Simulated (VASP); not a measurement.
Input of a VASP 6.6.1 run:

Contents of INCAR:

```
  ALGO = Normal
  EDIFF = 1E-7
  ENCUT = 520
  GGA = PE
  ISIF = 2
  ISMEAR = -1
  ISPIN = 2
  LASPH = True
  LCHARG = True
  LELF = True
  LMAXMIX = 6
  LORBIT = 11
  LREAL = False
  LVHAR = True
  LWAVE = False
  MAGMOM = 7
  NBANDS = 19
  NELM = 150
  PREC = Accurate
  SIGMA = 0.08
```

The input KPOINTS:

```
k-points
0
Gamma
  15 15 15
```

POSCAR

```
Gd
1.0
   -2.0282941076      2.0282941076      2.0282941076
    2.0282941076     -2.0282941076      2.0282941076
    2.0282941076      2.0282941076     -2.0282941076
Gd
1
Direct
    0.0000000000      0.0000000000      0.0000000000
```

Potentials or basis: VASP PAW PBE potentials, release 64 (Gd).

Run with:

```bash
$ cat potpaw_PBE.64/Gd/POTCAR > POTCAR
$ mpirun -np 1 vasp_std > vasp.out
```

Problem. What does it give for the net moment?

Solution. 7.63 μB per cell.

Problem. What does it give for the site moments?

Solution. Gd +7.00 μB.

Problem. Estimate the pressure.

Solution. 0.0 GPa.

 The state reached can hang on the start; a lower one may exist.

The PBE single point behind this needed 4 min of wall time on one MPI rank of AMD EPYC 9R45 (Zen 5). The host was shared with other jobs, which can slow a run.
